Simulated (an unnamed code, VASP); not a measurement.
**MgSe in VASP and in the unnamed code**

```xyz
2
Lattice="-0.0273 2.9765 3.0038 2.9765 -0.0273 3.0038 2.9492 2.9492 0.0000" Properties=species:S:1:pos:R:3 pbc="T T T"
Mg    0.0000    0.0000   -0.0097
Se    1.4746    1.4746    1.5115
```

Change from the starting cell: strained cell.

Alike in both runs: functional r2SCAN; k mesh 6 × 6 × 6; occupations gaussian, width 0.02 eV; no spin polarisation.

The unnamed code relaxed the structure, and its values are those at the end. VASP's run is a single point on that final structure, the one shown.

|  | VASP | unnamed code |
| --- | --- | --- |
| version | VASP 6.6.1 | unnamed code |
| potentials or method | VASP PAW PBE potentials, release 64 (Mg, Se), cutoff 660 eV | scalar-relativistic, plane waves, PAW |
| valence electrons in the cell | 8 | 26 |

The unnamed code gave:

* gap on the k mesh at the Fermi level (eV): 3.21
* least direct gap on the mesh (eV): 3.21
* pressure (GPa): -0.6

**Question.** What did VASP give for the same quantities?

**Answer.** gap on the k mesh at the Fermi level (eV): 3.19; least direct gap on the mesh (eV): 3.19; pressure (GPa): -0.8.

VASP's potentials were made for PBE, not for r2SCAN. With one functional, cell and mesh, what is left measures potentials, basis and numerics. VASP's potentials hold 8 valence electrons a cell and the unnamed code's 26, so a difference there can come from the potentials and not from the codes. The unnamed code's warnings: stress scf threshold loose.

Time and hardware:

|  | VASP | unnamed code |
| --- | --- | --- |
| wall time | not given | 3.4 s |
| run on | 1 core | 4 threads |
| processor | Intel Xeon 8259CL | Intel Xeon 6975P-C (Granite Rapids) |
| launch command | `mpirun -np 1 vasp_std > vasp.out` | `dft run input.yaml --threads 4 --pin off --max-ram 10240MiB --backend cpu --events-out ev --progress --plain --runs-dir out` |

Each run was timed once on a shared host, so it is rough. The unnamed code's time covers its whole relaxation, of 2 steps. The unnamed code was a development build. These times show the scale of the cost.
